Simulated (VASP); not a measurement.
# TiAl2 (Pmmm) in VASP: single point with PBE

Aim: the single point of TiAl2 with PBE.

Program: VASP 6.6.1. These are calculated values, not measurements. Logs are shortened: lines on timing, memory, paths and dates and some standing lists are left out, and cuts for length are marked.

## Step 1: The cell of the first run

The structure is orthorhombic, space group Pmmm (No. 47). Conventional cell: a = 3.081 Å, b = 3.450 Å, c = 5.238 Å, α = 90.00°, β = 90.00°, γ = 90.00°. Ti (site symmetry mmm) has 4 Al at 2.02 Å within 2.7 Å. Within 2.7 Å of Al (site symmetry mm2) lie 2 Ti at 2.02 Å and 1 Al at 2.10 Å.

## Step 2: Single point, PBE

Input file INCAR:

```
SYSTEM = TiAl2
PREC = Accurate
ENCUT = 520
EDIFF = 1E-6
ISMEAR = 0
SIGMA = 0.1
LREAL = .False.
LASPH = .True.
NELM = 100
ALGO = Normal
ISIF = 2
LWAVE = .False.
LCHARG = .False.
GGA = PE
NBANDS = 16
```

Input file KPOINTS:

```
regular mesh
0
Gamma
  6 6 4
  0 0 0
```

Input file POSCAR:

```
TiAl2
1.0
    3.0814365300      0.0000000000      0.0000000000
    0.0000000000      3.4495859700      0.0000000000
    0.0000000000      0.0000000000      5.2381072600
Ti Al
1 2
Direct
    0.0000000000      0.5000000000      0.5000000000
    0.0000000000      0.0000000000      0.7002373200
    0.0000000000      0.0000000000      0.2997626800
```

Potentials or basis: VASP PAW PBE potentials, release 64 (Ti_sv, Al).

Launch:

```console
$ cat potpaw_PBE.64/Ti_sv/POTCAR potpaw_PBE.64/Al/POTCAR > POTCAR
$ mpirun -np 1 vasp_std > vasp.out
```

OUTCAR:

```text
SYSTEM = TiAl2
   PREC = Accurate
   ENCUT = 520
   EDIFF = 1E-6
   ISMEAR = 0
   LREAL = .False.
   LASPH = .True.
   NELM = 100
   ISIF = 2
   GGA = PE

 ion  position               nearest neighbor table
   1  0.000  0.500  0.500-   2 2.02   3 2.02   2 2.02   3 2.02
   2  0.000  0.000  0.700-   1 2.02   1 2.02   3 2.10   3 3.14
   3  0.000  0.000  0.300-   1 2.02   1 2.02   2 2.10   2 3.14

  LATTYP: Found a simple orthorhombic cell.
 ALAT       =     3.0814365300
 B/A-ratio  =     1.1194733159
 C/A-ratio  =     1.6998913361

  Lattice vectors:

 A1 = (   3.0814365300,   0.0000000000,   0.0000000000)
 A2 = (   0.0000000000,   3.4495859700,   0.0000000000)
 A3 = (   0.0000000000,   0.0000000000,   5.2381072600)

Analysis of symmetry for initial positions (statically):
=====================================================================
 Subroutine PRICEL returns:
 Original cell was already a primitive cell.

 Routine SETGRP: Setting up the symmetry group for a
 simple orthorhombic supercell.

 Subroutine GETGRP returns: Found  8 space group operations
 (whereof  8 operations were pure point group operations)
 out of a pool of  8 trial point group operations.

The static configuration has the point symmetry D_2h.

Analysis of symmetry for dynamics (positions and initial velocities):
=====================================================================
 Subroutine PRICEL returns:
 Original cell was already a primitive cell.

 Routine SETGRP: Setting up the symmetry group for a
 simple orthorhombic supercell.

 Subroutine GETGRP returns: Found  8 space group operations
 (whereof  8 operations were pure point group operations)
 out of a pool of  8 trial point group operations.

The dynamic configuration has the point symmetry D_2h.

 Subroutine INISYM returns: Found  8 space group operations
 (whereof  8 operations are pure point group operations),
 and found     1 'primitive' translations

----------------------------------------------------------------------------------------

                                     Primitive cell

  volume of cell :      55.6794

  direct lattice vectors                    reciprocal lattice vectors
     3.081436530  0.000000000  0.000000000     0.324523965  0.000000000  0.000000000
     0.000000000  3.449585970  0.000000000     0.000000000  0.289889862  0.000000000
     0.000000000  0.000000000  5.238107260     0.000000000  0.000000000  0.190908653

  length of vectors
     3.081436530  3.449585970  5.238107260     0.324523965  0.289889862  0.190908653

  position of ions in fractional coordinates (direct lattice)
     0.000000000  0.500000000  0.500000000
     0.000000000  0.000000000  0.700237320
     0.000000000  0.000000000  0.299762680

  ion indices of the primitive-cell ions
   primitive index   ion index
                 1           1
                 2           2
                 3           3

----------------------------------------------------------------------------------------

 KPOINTS: regular mesh

Automatic generation of k-mesh.
 Grid dimensions read from file:
 generate k-points for:    6    6    4

 Generating k-lattice:

  Cartesian coordinates                     Fractional coordinates (reciprocal lattice)
     0.054087327  0.000000000  0.000000000     0.166666667  0.000000000  0.000000000
     0.000000000  0.048314977  0.000000000     0.000000000  0.166666667  0.000000000
     0.000000000  0.000000000  0.047727163     0.000000000  0.000000000  0.250000000

  Length of vectors
     0.054087327  0.048314977  0.047727163

  Shift w.r.t. Gamma in fractional coordinates (k-lattice)
     0.000000000  0.000000000  0.000000000

 Subroutine IBZKPT returns following result:
 ===========================================

 Found     48 irreducible k-points:

 Following reciprocal coordinates:
            Coordinates               Weight
  0.000000  0.000000  0.000000      1.000000
  0.166667  0.000000  0.000000      2.000000
  0.333333  0.000000  0.000000      2.000000
  0.500000  0.000000  0.000000      1.000000
  0.000000  0.166667  0.000000      2.000000
  0.166667  0.166667  0.000000      4.000000
[... 16 lines left out ...]
  0.333333  0.166667  0.250000      8.000000
  0.500000  0.166667  0.250000      4.000000
 [... further k-points ...]
   k-points           NKPTS =     48   k-points in BZ     NKDIM =     48   number of bands    NBANDS=     16
   number of dos      NEDOS =    301   number of ions     NIONS =      3
   total plane-waves  NPLWV =  26880
   dimension x,y,z NGX =    24 NGY =   28 NGZ =   40
   dimension x,y,z NGXF=    48 NGYF=   56 NGZF=   80
   ions per type =               1   2
   NGX,Y,Z   is equivalent  to a cutoff of  12.95, 13.49, 12.70 a.u.
   NGXF,Y,Z  is equivalent  to a cutoff of  25.90, 26.99, 25.39 a.u.
 SYSTEM =  TiAl2
   PREC   = accura    normal or accurate (medium, high low for compatibility)
   ISTART =      0    job   : 0-new  1-cont  2-samecut
   ICHARG =      2    charge: 1-file 2-atom 10-const
   ISPIN  =      1    spin polarized calculation?
   LNONCOLLINEAR =      F non collinear calculations
   LSORBIT =      F    spin-orbit coupling
   LASPH  =      T    aspherical Exc in radial PAW
   ENCUT  =  520.0 eV  38.22 Ry    6.18 a.u.   5.73  6.41  9.74*2*pi/ulx,y,z
   NELM   =    100;   NELMIN=  2; NELMDL= -5     # of ELM steps
   EDIFF  = 0.1E-05   stopping-criterion for ELM
   LREAL  =      F    real-space projection
   EDIFFG = 0.1E-04   stopping-criterion for IOM
   NSW    =      0    number of steps for IOM
   IBRION =     -1    ionic relax: 0-MD 1-quasi-New 2-CG
   NFREE  =      0    steps in history (QN), initial steepest desc. (CG)
   ISIF   =      2    stress and relaxation
   ISYM   =      2    0-nonsym 1-usesym 2-fastsym
   POTIM  = 0.5000    time-step for ionic-motion
   TEBEG  =    0.0;   TEEND  =   0.0 temperature during run
   PSTRESS=    0.0 pullay stress
   NELECT =      18.0000    total number of electrons
   NUPDOWN=      -1.0000    fix difference up-down
   EMIN   =  10.00;   EMAX   =-10.00  energy-range for DOS
   EFERMI =   0.00;   METHOD = LEGACY
   ISMEAR =     0;   SIGMA  =   0.10  broadening in eV -4-tet -1-fermi 0-gaus
   EFERMI_NEDOS =   21; number of points for ismear=-14 and -15
   IALGO  =     38    algorithm
   IMIX   =      4    mixing-type and parameters
     AMIX     =   0.40;   BMIX     =  1.00
     AMIX_MAG =   1.60;   BMIX_MAG =  1.00
  volume/ion in A,a.u.               =      18.56       125.25
  Fermi-wavevector in a.u.,A,eV,Ry     =   1.123572  2.123243 17.176178  1.262413
  Thomas-Fermi vector in A             =   2.260239
   LORBIT       =      0    0 simple, 1 ext, 2 COOP (PROOUT), +10 PAW based schemes
   GGA     = PE    functional components
   LHFCALC =     F    Hartree Fock is set to
   AEXX    =    0.0000 exact exchange contribution
   IVDW    =     0    specifies the selected vdW correction
   LEPSILON=     F    determine dielectric tensor
   LRPA    =     F    only Hartree local field effects (RPA)
 non-spin polarized calculation
 Gauss-broadening in eV      SIGMA  =   0.10
  energy-cutoff  :      520.00
  volume of cell :       55.68
 maximum number of plane-waves:      1520
 NGX is ok and might be reduce to    24
   NGX = 11   NGY = 13   NGZ = 19

 number of electron      18.0000000 magnetization

 Free energy of the ion-electron system (eV)
  ---------------------------------------------------
  ext. energy  EPLUGINS =         0.00000000
  ---------------------------------------------------
  free energy    TOTEN  =        -4.68959654 eV

  energy without entropy =       -4.67874395  energy(sigma->0) =       -4.68417025

 E-fermi :   6.1144     XC(G=0):  -9.7247

 val. band max:        6.1133509484   @ k =   0.3333   0.5000   0.2500
 cond. band min:       6.1235519314   @ k =   0.3333   0.1667   0.5000
 fundamental gap:      0.0102009830
 Fermi energy:         6.1144471816

 k-point     1 :       0.0000    0.0000    0.0000
  band No.  band energies     occupation
      1     -49.4839      2.00000
      2     -26.3907      2.00000
      3     -25.8669      2.00000
      4     -25.7433      2.00000
      5      -2.7273      2.00000
      6       2.1787      2.00000
[... 8 lines left out ...]
     15      13.8849      0.00000
     16      15.9915      0.00000

 k-point     2 :       0.1667    0.0000    0.0000
  band No.  band energies     occupation
      1     -49.4784      2.00000
      2     -26.3845      2.00000
      3     -25.8603      2.00000
      4     -25.8009      2.00000
      5      -2.3279      2.00000
      6       2.4291      2.00000
[... 8 lines left out ...]
     15      14.0900      0.00000
     16      14.3739      0.00000

 k-point     3 :       0.3333    0.0000    0.0000
  band No.  band energies     occupation
      1     -49.4675      2.00000
      2     -26.3722      2.00000
      3     -25.9148      2.00000
      4     -25.8472      2.00000
      5      -1.2452      2.00000
      6       2.8659      2.00000
[... 8 lines left out ...]
     15      11.7854      0.00000
     16      12.2294      0.00000

 k-point     4 :       0.5000    0.0000    0.0000
  band No.  band energies     occupation
      1     -49.4619      2.00000
      2     -26.3659      2.00000
      3     -25.9710      2.00000
      4     -25.8407      2.00000
      5      -0.2886      2.00000
      6       2.2385      2.00000
[... 8 lines left out ...]
     15      11.4487      0.00000
     16      12.4742      0.00000
[... 324 lines left out ...]
 k-point    22 :       0.1667    0.1667    0.2500
  band No.  band energies     occupation
      1     -49.4758      2.00000
      2     -26.4168      2.00000
      3     -25.8536      2.00000
      4     -25.7989      2.00000
      5      -1.7177      2.00000
      6       1.7586      2.00000
[... 8 lines left out ...]
     15      12.0565      0.00000
     16      13.4479      0.00000

 k-point    23 :       0.3333    0.1667    0.2500
  band No.  band energies     occupation
      1     -49.4649      2.00000
      2     -26.4033      2.00000
      3     -25.9121      2.00000
      4     -25.8406      2.00000
      5      -0.6556      2.00000
      6       2.6837      2.00000
[... 8 lines left out ...]
     15      11.2258      0.00000
     16      12.8330      0.00000

 k-point    24 :       0.5000    0.1667    0.2500
  band No.  band energies     occupation
      1     -49.4594      2.00000
      2     -26.3966      2.00000
      3     -25.9679      2.00000
      4     -25.8341      2.00000
      5       0.3606      2.00000
      6       2.2162      2.00000
[... 8 lines left out ...]
     15      12.0173      0.00000
     16      12.0396      0.00000

 [... further k-points ...]
[... 5 lines left out ...]
  --------------------------------------------------------------------------------------
  -------------------------------------------------------------------------------------
  Total       -3.7503530     35.6425583     26.3644931     -0.0000000      0.0000000      0.0000000
  in kB     -107.9165713   1025.6161805    758.6394481     -0.0000000      0.0000000      0.0000000
  external PRESSURE =     558.7796857 kB  Pullay stress =       0.0000000 kB

 VOLUME and BASIS-vectors are now :
 -----------------------------------------------------------------------------
  energy-cutoff  :      520.00
  volume of cell :       55.68
      direct lattice vectors                 reciprocal lattice vectors
     3.081436530  0.000000000  0.000000000     0.324523965  0.000000000  0.000000000
     0.000000000  3.449585970  0.000000000     0.000000000  0.289889862  0.000000000
     0.000000000  0.000000000  5.238107260     0.000000000  0.000000000  0.190908653

 POSITION                                       TOTAL-FORCE (eV/Angst)
 -----------------------------------------------------------------------------------
      0.00000      1.72479      2.61905         0.000000      0.000000      0.000000
      0.00000      0.00000      3.66792         0.000000      0.000000     13.164017
      0.00000      0.00000      1.57019         0.000000     -0.000000    -13.164017
 -----------------------------------------------------------------------------------
    total drift:                                0.000000      0.000000     -0.000000

  FREE ENERGIE OF THE ION-ELECTRON SYSTEM (eV)
  ---------------------------------------------------
  free  energy   TOTEN  =        -4.6895965386 eV

  energy  without entropy=       -4.6787439531  energy(sigma->0) =       -4.68417025
```

Run time: 14 s. Hardware: 1 thread of Intel Xeon 6975P-C (Granite Rapids), shared host; peak memory 0.19 GiB.

What came out:

```yaml
Free_energy: -4.6896 eV
Pressure: 55.9 GPa
Largest_force: 13.164 eV/Å
Band_gap_on_the_k_mesh: zero (band 9 reaches 6.36 eV, above the bottom of band 10 at 5.67 eV)
```

Forces on the atoms (eV/Å):
```
Ti    0.000   0.000   0.000
Al    0.000   0.000  13.164
Al    0.000   0.000 -13.164
```

Caveat: forces of over 1 eV/Å act on the atoms, so gaps and moduli don't describe the material at rest.
